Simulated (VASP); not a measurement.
# C (I4/mmm) in VASP: further runs

C is run at these levels: LDA; tasks: single point.

All numbers are computed with VASP 6.6.1; they aren't measurements. Logs are shortened: lines on timing, memory, paths and dates and some standing lists are left out, and cuts for length are marked.

### 1 The cell of the first run

It takes space group I4/mmm (No. 139, tetragonal). The conventional cell has a = 4.893 Å, b = 4.893 Å, c = 4.676 Å, α = 90.00°, β = 90.00°, γ = 90.00°. Within 1.9 Å of C (site symmetry m) lie 4 C at 1.46 to 1.59 Å.

### 2 Single point, LDA (strain +0.015 along x and y, -0.030 along z)

File INCAR:

```
PREC = Accurate
ENCUT = 1300
EDIFF = 1E-6
ISMEAR = 0
SIGMA = 0.05
LREAL = False
LASPH = True
NELM = 120
ALGO = Normal
ISIF = 2
LWAVE = False
LCHARG = False
NBANDS = 26
GGA_COMPAT = False
```

File KPOINTS:

```
Automatic mesh
0
Gamma
  8 8 8
```

File POSCAR:

```
C
1.0
   -2.4465542730      2.4465542730      2.3380863495
    2.4465542730     -2.4465542730      2.3380863495
    2.4465542730      2.4465542730     -2.3380863495
C
8
Direct
    0.3254710859      0.0000000000      0.0000000000
    0.6745289141      0.6745289141      0.6745289141
    0.0000000000      0.3254710859      0.0000000000
    0.0000000000      0.0000000000      0.3254710859
    0.0000000000      0.6745289141      0.0000000000
    0.3254710859      0.3254710859      0.3254710859
    0.6745289141      0.0000000000      0.0000000000
    0.0000000000      0.0000000000      0.6745289141
```

Potentials or basis: VASP PAW LDA potentials, release 64 (C_h).

On the command line:

```bash
$ cat potpaw_LDA.64/C_h/POTCAR > POTCAR
$ mpirun -np 1 vasp_std > vasp.out
```

OUTCAR:

```text
PREC = Accurate
   ENCUT = 1300
   EDIFF = 1E-6
   ISMEAR = 0
   LREAL = False
   LASPH = True
   NELM = 120
   ISIF = 2

 ion  position               nearest neighbor table
   1  0.325  0.000  0.000-   7 1.46   5 1.52
   2  0.675  0.675  0.675-   6 1.46   8 1.52
   3  0.000  0.325  0.000-   5 1.46   7 1.52
   4  0.000  0.000  0.325-   8 1.46   6 1.52
   5  0.000  0.675  0.000-   3 1.46   1 1.52
   6  0.325  0.325  0.325-   2 1.46   4 1.52
   7  0.675  0.000  0.000-   1 1.46   3 1.52
   8  0.000  0.000  0.675-   4 1.46   2 1.52

  LATTYP: Found a body centered tetragonal cell.
 ALAT       =     4.8931085460
 C/A-ratio  =     0.9556650246

  Lattice vectors:

 A1 = (  -2.4465542730,   2.4465542730,   2.3380863495)
 A2 = (   2.4465542730,  -2.4465542730,   2.3380863495)
 A3 = (   2.4465542730,   2.4465542730,  -2.3380863495)

Analysis of symmetry for initial positions (statically):
=====================================================================
 Subroutine PRICEL returns:
 Original cell was already a primitive cell.

 Routine SETGRP: Setting up the symmetry group for a
 body centered tetragonal supercell.

 Subroutine GETGRP returns: Found 16 space group operations
 (whereof 16 operations were pure point group operations)
 out of a pool of 16 trial point group operations.

The static configuration has the point symmetry D_4h.

Analysis of symmetry for dynamics (positions and initial velocities):
=====================================================================
 Subroutine PRICEL returns:
 Original cell was already a primitive cell.

 Routine SETGRP: Setting up the symmetry group for a
 body centered tetragonal supercell.

 Subroutine GETGRP returns: Found 16 space group operations
 (whereof 16 operations were pure point group operations)
 out of a pool of 16 trial point group operations.

The dynamic configuration has the point symmetry D_4h.

 Subroutine INISYM returns: Found 16 space group operations
 (whereof 16 operations are pure point group operations),
 and found     1 'primitive' translations

----------------------------------------------------------------------------------------

                                     Primitive cell

  volume of cell :      55.9797

  direct lattice vectors                    reciprocal lattice vectors
    -2.446554273  2.446554273  2.338086350     0.000000000  0.204369061  0.213850100
     2.446554273 -2.446554273  2.338086350     0.204369061  0.000000000  0.213850100
     2.446554273  2.446554273 -2.338086350     0.204369061  0.204369061  0.000000000

  length of vectors
     4.175871574  4.175871574  4.175871574     0.295801586  0.295801586  0.289021498

  position of ions in fractional coordinates (direct lattice)
     0.325471086  0.000000000  0.000000000
     0.674528914  0.674528914  0.674528914
     0.000000000  0.325471086  0.000000000
     0.000000000  0.000000000  0.325471086
     0.000000000  0.674528914  0.000000000
     0.325471086  0.325471086  0.325471086
     0.674528914  0.000000000  0.000000000
     0.000000000  0.000000000  0.674528914

  ion indices of the primitive-cell ions
   primitive index   ion index
                 1           1
                 2           2
                 3           3
                 4           4
                 5           5
                 6           6
                 7           7
                 8           8

----------------------------------------------------------------------------------------

 KPOINTS: Automatic mesh

Automatic generation of k-mesh.
 Grid dimensions read from file:
 generate k-points for:    8    8    8

 Generating k-lattice:

  Cartesian coordinates                     Fractional coordinates (reciprocal lattice)
     0.000000000  0.025546133  0.026731263     0.125000000  0.000000000  0.000000000
     0.025546133  0.000000000  0.026731263     0.000000000  0.125000000  0.000000000
     0.025546133  0.025546133  0.000000000     0.000000000  0.000000000  0.125000000

  Length of vectors
     0.036975198  0.036975198  0.036127687

  Shift w.r.t. Gamma in fractional coordinates (k-lattice)
     0.000000000  0.000000000  0.000000000

 Subroutine IBZKPT returns following result:
 ===========================================

 Found     59 irreducible k-points:

 Following reciprocal coordinates:
            Coordinates               Weight
  0.000000  0.000000  0.000000      1.000000
  0.125000 -0.000000  0.000000      8.000000
  0.250000 -0.000000  0.000000      8.000000
  0.375000 -0.000000  0.000000      8.000000
  0.500000 -0.000000  0.000000      4.000000
  0.125000  0.125000  0.000000      8.000000
[... 16 lines left out ...]
  0.250000  0.125000  0.125000     16.000000
  0.375000  0.125000  0.125000      8.000000
 [... further k-points ...]
   k-points           NKPTS =     59   k-points in BZ     NKDIM =     59   number of bands    NBANDS=     26
   number of dos      NEDOS =    301   number of ions     NIONS =      8
   total plane-waves  NPLWV = 125000
   dimension x,y,z NGX =    50 NGY =   50 NGZ =   50
   dimension x,y,z NGXF=   100 NGYF=  100 NGZF=  100
   ions per type =               8
   NGX,Y,Z   is equivalent  to a cutoff of  19.91, 19.91, 19.91 a.u.
   NGXF,Y,Z  is equivalent  to a cutoff of  39.81, 39.81, 39.81 a.u.
 SYSTEM =  unknown system
   PREC   = accura    normal or accurate (medium, high low for compatibility)
   ISTART =      0    job   : 0-new  1-cont  2-samecut
   ICHARG =      2    charge: 1-file 2-atom 10-const
   ISPIN  =      1    spin polarized calculation?
   LNONCOLLINEAR =      F non collinear calculations
   LSORBIT =      F    spin-orbit coupling
   LASPH  =      T    aspherical Exc in radial PAW
   ENCUT  = 1300.0 eV  95.55 Ry    9.77 a.u.  12.28 12.28 12.28*2*pi/ulx,y,z
   NELM   =    120;   NELMIN=  2; NELMDL= -5     # of ELM steps
   EDIFF  = 0.1E-05   stopping-criterion for ELM
   LREAL  =      F    real-space projection
   EDIFFG = 0.1E-04   stopping-criterion for IOM
   NSW    =      0    number of steps for IOM
   IBRION =     -1    ionic relax: 0-MD 1-quasi-New 2-CG
   NFREE  =      0    steps in history (QN), initial steepest desc. (CG)
   ISIF   =      2    stress and relaxation
   ISYM   =      2    0-nonsym 1-usesym 2-fastsym
   POTIM  = 0.5000    time-step for ionic-motion
   TEBEG  =    0.0;   TEEND  =   0.0 temperature during run
   PSTRESS=    0.0 pullay stress
   NELECT =      32.0000    total number of electrons
   NUPDOWN=      -1.0000    fix difference up-down
   EMIN   =  10.00;   EMAX   =-10.00  energy-range for DOS
   EFERMI =   0.00;   METHOD = LEGACY
   ISMEAR =     0;   SIGMA  =   0.05  broadening in eV -4-tet -1-fermi 0-gaus
   EFERMI_NEDOS =   21; number of points for ismear=-14 and -15
   IALGO  =     38    algorithm
   IMIX   =      4    mixing-type and parameters
     AMIX     =   0.40;   BMIX     =  1.00
     AMIX_MAG =   1.60;   BMIX_MAG =  1.00
  volume/ion in A,a.u.               =       7.00        47.22
  Fermi-wavevector in a.u.,A,eV,Ry     =   1.358672  2.567518 25.116227  1.845991
  Thomas-Fermi vector in A             =   2.485486
   LORBIT       =      0    0 simple, 1 ext, 2 COOP (PROOUT), +10 PAW based schemes
   GGA     = CA    functional components
   LHFCALC =     F    Hartree Fock is set to
   AEXX    =    0.0000 exact exchange contribution
   IVDW    =     0    specifies the selected vdW correction
   LEPSILON=     F    determine dielectric tensor
   LRPA    =     F    only Hartree local field effects (RPA)
 non-spin polarized calculation
 Gauss-broadening in eV      SIGMA  =   0.05
  energy-cutoff  :     1300.00
  volume of cell :       55.98
 maximum number of plane-waves:      6005
 NGX is ok and might be reduce to    50

 number of electron      32.0000000 magnetization

 Free energy of the ion-electron system (eV)
  ---------------------------------------------------
  ext. energy  EPLUGINS =         0.00000000
  ---------------------------------------------------
  free energy    TOTEN  =       -75.20914812 eV

  energy without entropy =      -75.20914812  energy(sigma->0) =      -75.20914812

 E-fermi :   8.4109     XC(G=0): -12.1389

 val. band max:        8.1885023296   @ k =   0.5000   0.5000   0.5000
 cond. band min:      10.6529549232   @ k =  -0.1250   0.1250   0.1250
 fundamental gap:      2.4644525937
 Fermi energy:         8.4108864136

 k-point     1 :       0.0000    0.0000    0.0000
  band No.  band energies     occupation
      1     -13.2289      2.00000
      2      -5.3021      2.00000
      3      -5.3021      2.00000
      4      -4.4112      2.00000
      5      -4.3888      2.00000
      6      -3.9352      2.00000
[... 18 lines left out ...]
     25      19.1755      0.00000
     26      19.1766      0.00000

 k-point     2 :       0.1250   -0.0000    0.0000
  band No.  band energies     occupation
      1     -13.1294      2.00000
      2      -6.0349      2.00000
      3      -5.7981      2.00000
      4      -4.7469      2.00000
      5      -4.2488      2.00000
      6      -3.8564      2.00000
[... 18 lines left out ...]
     25      19.1347      0.00000
     26      19.4159      0.00000

 k-point     3 :       0.2500   -0.0000    0.0000
  band No.  band energies     occupation
      1     -12.8576      2.00000
      2      -7.2476      2.00000
      3      -6.3994      2.00000
      4      -4.7185      2.00000
      5      -4.4230      2.00000
      6      -3.9719      2.00000
[... 18 lines left out ...]
     25      19.1394      0.00000
     26      19.5006      0.00000

 k-point     4 :       0.3750   -0.0000    0.0000
  band No.  band energies     occupation
      1     -12.5188      2.00000
      2      -8.2063      2.00000
      3      -6.7847      2.00000
      4      -4.6442      2.00000
      5      -4.6182      2.00000
      6      -4.0968      2.00000
[... 18 lines left out ...]
     25      19.4036      0.00000
     26      19.7683      0.00000

 k-point     5 :       0.5000   -0.0000    0.0000
  band No.  band energies     occupation
      1     -12.3462      2.00000
      2      -8.5916      2.00000
      3      -6.9154      2.00000
      4      -4.6948      2.00000
      5      -4.6105      2.00000
      6      -4.1502      2.00000
[... 18 lines left out ...]
     25      19.3608      0.00000
     26      19.9667      0.00000

 k-point     6 :       0.1250    0.1250    0.0000
  band No.  band energies     occupation
      1     -12.9398      2.00000
      2      -6.9115      2.00000
      3      -6.1636      2.00000
      4      -5.2661      2.00000
      5      -4.2086      2.00000
      6      -3.2685      2.00000
[... 427 lines left out ...]
 k-point    21 :       0.5000    0.5000    0.0000
  band No.  band energies     occupation
      1     -12.3731      2.00000
      2      -8.8390      2.00000
      3      -6.1640      2.00000
      4      -5.0586      2.00000
      5      -4.4273      2.00000
      6      -4.2401      2.00000
[... 18 lines left out ...]
     25      19.0747      0.00000
     26      20.1088      0.00000

 k-point    22 :       0.1250    0.1250    0.1250
  band No.  band energies     occupation
      1     -12.7128      2.00000
      2      -7.7095      2.00000
      3      -6.2561      2.00000
      4      -5.9879      2.00000
      5      -3.4355      2.00000
      6      -3.0150      2.00000
[... 18 lines left out ...]
     25      18.8712      0.00000
     26      19.7858      0.00000

 k-point    23 :       0.2500    0.1250    0.1250
  band No.  band energies     occupation
      1     -12.4313      2.00000
      2      -8.1593      2.00000
      3      -7.0450      2.00000
      4      -6.1976      2.00000
      5      -3.3624      2.00000
      6      -2.9123      2.00000
[... 18 lines left out ...]
     25      19.4937      0.00000
     26      19.8143      0.00000

 k-point    24 :       0.3750    0.1250    0.1250
  band No.  band energies     occupation
      1     -12.2956      2.00000
      2      -8.3300      2.00000
      3      -7.3620      2.00000
      4      -6.2588      2.00000
      5      -3.3773      2.00000
      6      -2.8672      2.00000
[... 18 lines left out ...]
     25      19.7623      0.00000
     26      19.7715      0.00000

 [... further k-points ...]

------------------------ aborting loop because EDIFF is reached ----------------------------------------

  FORCE on cell =-STRESS in cart. coord.  units (eV):
  Direction    XX          YY          ZZ          XY          YZ          ZX
  --------------------------------------------------------------------------------------
  -------------------------------------------------------------------------------------
  Total       -2.7590884     -2.7590884      7.2078785      0.0000000      0.0000000      0.0000000
  in kB      -78.9670558    -78.9670558    206.2945694      0.0000000      0.0000000      0.0000000
  external PRESSURE =      16.1201526 kB  Pullay stress =       0.0000000 kB

 VOLUME and BASIS-vectors are now :
 -----------------------------------------------------------------------------
  energy-cutoff  :     1300.00
  volume of cell :       55.98
      direct lattice vectors                 reciprocal lattice vectors
    -2.446554273  2.446554273  2.338086350     0.000000000  0.204369061  0.213850100
     2.446554273 -2.446554273  2.338086350     0.204369061  0.000000000  0.213850100
     2.446554273  2.446554273 -2.338086350     0.204369061  0.204369061  0.000000000

 POSITION                                       TOTAL-FORCE (eV/Angst)
 -----------------------------------------------------------------------------------
     -0.79628      0.79628      0.76098         0.312764     -0.312764      0.915870
      1.65027      1.65027      1.57711         0.312764      0.312764     -0.915870
      0.79628     -0.79628      0.76098        -0.312764      0.312764      0.915870
      0.79628      0.79628     -0.76098        -0.312764     -0.312764     -0.915870
      1.65027     -1.65027      1.57711         0.312764     -0.312764     -0.915870
      0.79628      0.79628      0.76098        -0.312764     -0.312764      0.915870
     -1.65027      1.65027      1.57711        -0.312764      0.312764     -0.915870
      1.65027      1.65027     -1.57711         0.312764      0.312764      0.915870
 -----------------------------------------------------------------------------------
    total drift:                               -0.000000     -0.000000      0.000000

  FREE ENERGIE OF THE ION-ELECTRON SYSTEM (eV)
  ---------------------------------------------------
  free  energy   TOTEN  =       -75.2091481180 eV

  energy  without entropy=      -75.2091481180  energy(sigma->0) =      -75.20914812
```

Wall time 4.1 min (1 thread of Intel Xeon Platinum 8488C (Sapphire Rapids), shared host); peak memory 0.4 GiB.

What came out:

```
Free energy            : -75.2091 eV
Pressure               : 1.6 GPa
Largest force          : 1.017 eV/Å
Band gap on the k mesh : 2.46 eV (least direct gap 3.41 eV)
```

Forces on the atoms (eV/Å):
```
C    0.313 -0.313  0.916
C    0.313  0.313 -0.916
C   -0.313  0.313  0.916
C   -0.313 -0.313 -0.916
C    0.313 -0.313 -0.916
C   -0.313 -0.313  0.916
C   -0.313  0.313 -0.916
C    0.313  0.313  0.916
```

Stress tensor (GPa, compression positive):
```
-7.90  0.00  0.00
 0.00 -7.90  0.00
 0.00  0.00 20.63
```

Caveat: the cell differs from its parent crystal (strain +0.015 along x and y, -0.030 along z); the stress differs along the axes, from -8 to 21 GPa; forces of over 1 eV/Å act on the atoms, so gaps and moduli don't describe the material at rest. A k mesh can miss the band edges.

### 3 Single point, LDA (strain -0.015 along x and y, +0.030 along z)

File INCAR:

```
PREC = Accurate
ENCUT = 1300
EDIFF = 1E-6
ISMEAR = 0
SIGMA = 0.05
LREAL = F
LASPH = T
NELM = 120
ALGO = Normal
ISIF = 2
LWAVE = F
LCHARG = F
NBANDS = 26
GGA_COMPAT = F
```

KPOINTS is that of step 2.

Changes to POSCAR since step 2:

```diff
@@ -2,5 +2,5 @@
 1.0
-   -2.4465542730      2.4465542730      2.3380863495
-    2.4465542730     -2.4465542730      2.3380863495
-    2.4465542730      2.4465542730     -2.3380863495
+   -2.3742423240      2.3742423240      2.4827102475
+    2.3742423240     -2.3742423240      2.4827102475
+    2.3742423240      2.3742423240     -2.4827102475
 C
```

Potentials or basis: VASP PAW LDA potentials, release 64 (C_h).

On the command line:

```bash
$ cat potpaw_LDA.64/C_h/POTCAR > POTCAR
$ mpirun -np 1 vasp_std > vasp.out
```

Wall time 4 min (1 thread of Intel Xeon Platinum 8488C (Sapphire Rapids), shared host); peak memory 0.4 GiB.

Results (log left out):

- Free energy: -75.2227 eV
- Pressure: 1.6 GPa
- Largest force: 0.864 eV/Å
- Band gap on the k mesh: 2.31 eV (least direct gap 2.80 eV)

Forces on the atoms (eV/Å):
```
C   -0.439  0.439 -0.600
C   -0.439 -0.439  0.600
C    0.439 -0.439 -0.600
C    0.439  0.439  0.600
C   -0.439  0.439  0.600
C    0.439  0.439 -0.600
C    0.439 -0.439  0.600
C   -0.439 -0.439 -0.600
```

Stress tensor (GPa, compression positive):
```
 10.03   0.00   0.00
  0.00  10.03   0.00
  0.00   0.00 -15.41
```

Levels at points of the mesh, in eV from the valence-band top:
| k point | band 13 | band 14 | band 15 | band 16 | band 17 | band 18 | band 19 | band 20 |
| --- | --- | --- | --- | --- | --- | --- | --- | --- |
| (0.00, 0.00, 0.00) | -5.47 | -0.71 | -0.71 | -0.09 | 2.71 | 4.55 | 4.55 | 7.52 |
| (0.50, 0.00, 0.00) | -3.52 | -3.10 | -2.71 | -2.24 | 3.59 | 5.53 | 5.87 | 6.59 |
| (0.50, 0.50, 0.00) | -3.58 | -2.99 | -2.49 | -2.21 | 3.88 | 4.30 | 5.33 | 5.97 |
| (0.50, 0.50, 0.50) | -5.67 | -0.56 | 0.00 | 0.00 | 3.62 | 5.28 | 5.28 | 6.41 |

Caveat: the cell differs from its parent crystal (strain -0.015 along x and y, +0.030 along z); the stress differs along the axes, from -15 to 10 GPa. A k mesh can miss the band edges.
